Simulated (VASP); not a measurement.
A run of VASP 6.6.1 is set up as follows.

Contents of POSCAR:

```
SnH3
1.0
    6.3615200000      0.0000000000      0.0000000000
    0.0000000000      4.0383440000      0.0000000000
   -2.3996350000      0.0000000000      7.4829630000
H Sn
12 4
Direct
    0.3323100000      0.2489400000      0.2123800000
    0.6676900000      0.7489400000      0.2876200000
    0.6676900000      0.7510600000      0.7876200000
    0.3323100000      0.2510600000      0.7123800000
    0.3302900000      0.7452100000      0.9512500000
    0.6697100000      0.2452100000      0.5487500000
    0.6697100000      0.2547900000      0.0487500000
    0.3302900000      0.7547900000      0.4512500000
    0.0009900000      0.2295600000      0.8813600000
    0.9990100000      0.7295600000      0.6186400000
    0.9990100000      0.7704400000      0.1186400000
    0.0009900000      0.2704400000      0.3813600000
    0.1979300000      0.9978400000      0.0490700000
    0.8020700000      0.4978400000      0.4509300000
    0.8020700000      0.0021600000      0.9509300000
    0.1979300000      0.5021600000      0.5490700000
```

File INCAR.step1:

```
PREC = Accurate
ENCUT = 520
ISMEAR = -1
SIGMA = 0.1
LREAL = Auto
LASPH = T
NELM = 100
NBANDS = 48
GGA = PE
ALGO = Normal
EDIFF = 1E-4
LWAVE = T
LCHARG = F
```

INCAR.step2

```
PREC = Accurate
ENCUT = 520
EDIFF = 1E-6
ISMEAR = -1
SIGMA = 0.1
LREAL = Auto
LASPH = T
NELM = 100
ALGO = Normal
ISIF = 2
LWAVE = F
LCHARG = F
METAGGA = R2SCAN
LMIXTAU = T
NBANDS = 48
ISTART = 1
```

KPOINTS

```
Automatic mesh
0
Gamma
  4 6 4
```

Potentials or basis: VASP PAW PBE potentials, release 64 (H, Sn_d).

Command:

```bash
$ cat potpaw_PBE.64/H/POTCAR potpaw_PBE.64/Sn_d/POTCAR > POTCAR
$ cp INCAR.step1 INCAR
$ mpirun -np 1 vasp_std > vasp.out
$ cp INCAR.step2 INCAR
$ mpirun -np 1 vasp_std > vasp.out
```

Q: Estimate the band gap on the k mesh.

A: Zero (bands 34 and 35 overlap by 1.56 eV).

Q: Estimate the pressure.

A: 17.2 GPa.

Q: What does it give for the largest force?

A: 7.879 eV/Å.

Forces on the atoms (eV/Å):
```
H    0.073  0.633  0.735
H   -0.073  0.633 -0.735
H   -0.073 -0.633 -0.735
H    0.073 -0.633  0.735
H    0.496 -0.675 -0.565
H   -0.496 -0.675  0.565
H   -0.496  0.675  0.565
H    0.496  0.675 -0.565
H    0.386  1.432 -1.323
H   -0.386  1.432  1.323
H   -0.386 -1.432  1.323
H    0.386 -1.432 -1.323
Sn   7.479 -0.091  2.476
Sn  -7.479 -0.091 -2.476
Sn  -7.479  0.091 -2.476
Sn   7.479  0.091  2.476
```

Caveat: the stress differs along the axes, from 9 to 32 GPa; the PAW data sets were made with another functional, which shifts forces and pressure a little; spin-orbit coupling is left out, which moves the levels of the heavy elements.

Cost: the r2SCAN single point behind this (16 atoms in its input) took 25 min of wall time on one MPI rank of AMD EPYC 7R13 (Zen 3). The host was shared with other jobs.
